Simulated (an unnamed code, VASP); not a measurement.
## One calculation of CdF2, two programs

File POSCAR:

```
CdF2
1.0
    0.0000000000      2.6825809990      2.6825809990
    2.7558154603      0.0000000000      2.6825809990
    2.7558154603      2.6825809990      0.0000000000
Cd F
1 2
Direct
    0.0000000000      0.0000000000      0.0000000000
    0.2500000000      0.2500000000      0.2500000000
    0.7500000000      0.7500000000      0.7500000000
```

The input INCAR.step1:

```
PREC = Accurate
ENCUT = 770
ISMEAR = 0
SIGMA = 0.01
LREAL = F
LASPH = T
NELM = 120
NBANDS = 24
GGA = PE
ALGO = Normal
EDIFF = 1E-5
LWAVE = T
LCHARG = F
GGA_COMPAT = F
```

File INCAR.step2:

```
PREC = Accurate
ENCUT = 770
EDIFF = 1E-6
ISMEAR = 0
SIGMA = 0.01
LREAL = F
LASPH = T
NELM = 120
ALGO = Normal
ISIF = 2
LWAVE = F
LCHARG = F
METAGGA = R2SCAN
LMIXTAU = T
NBANDS = 24
ISTART = 1
GGA_COMPAT = F
```

File KPOINTS:

```
Automatic mesh
0
Gamma
  8 8 8
```

Input for the unnamed code:

```yaml
crystal:
  lattice:
    - [0.0, 2.682580999, 2.682580999]
    - [2.7558154603, 0.0, 2.682580999]
    - [2.7558154603, 2.682580999, 0.0]
  atoms:
    - { symbol: Cd, position: [0.0, 0.0, 0.0] }
    - { symbol: F, position: [0.25, 0.25, 0.25] }
    - { symbol: F, position: [0.75, 0.75, 0.75] }
kpoints:
  mp_grid: { grid: [8, 8, 8] }
  band_path:
    path:
      - [0.0, 0.0, 0.0]
      - [0.5, 0.0, 0.5]
      - [0.625, 0.25, 0.625]
      - [0.375, 0.375, 0.75]
      - [0.5, 0.5, 0.5]
      - [0.5, 0.25, 0.75]
    npoints: 1
hamiltonian:
  xc: r2scan
scf:
  occupations: { method: fixed }
  n_extra_bands: 4
output:
  forces: true
  stress: true
  eigenvalues: true
```

Change from the starting cell: uniaxial_x strain +2.7%.

Alike in both runs: task single point; functional r2SCAN; k mesh 8 × 8 × 8; no spin polarisation.

|  | VASP | unnamed code |
| --- | --- | --- |
| version | VASP 6.6.1 | unnamed code |
| potentials or method | VASP PAW PBE potentials, release 64 (Cd_sv_GW, F) | plane waves, PAW |
| plane-wave cutoff (eV) | 770 | 500 |
| occupations | gaussian, width 0.01 eV | fixed |
| valence electrons in the cell | 34 | 34 |

VASP gave:

| Quantity | Value |
| --- | --- |
| gap on the k mesh at the Fermi level (eV) | 3.70 |
| pressure (GPa) | -1.9 |
| traceless stress, the component that is largest in VASP (GPa) | -2.07 |

Q: What did the unnamed code give for the same quantities?

A: gap on the k mesh at the Fermi level (eV): 3.71; pressure (GPa): -1.5; traceless stress, the component that is largest in VASP (GPa): -2.07.

VASP's potentials were made for PBE, not for r2SCAN.

Cost of the runs:

- unnamed code: 2.4 s of wall time on 4 threads of an Arm Neoverse V1, started by `dft run input.yaml --threads 4 --pin off --max-ram 4608MiB --backend cpu --events-out ev --progress --plain --runs-dir out`.

Each run was timed once on a shared host, so it is rough. A time includes anything else that the run computed. The unnamed code was a development build.
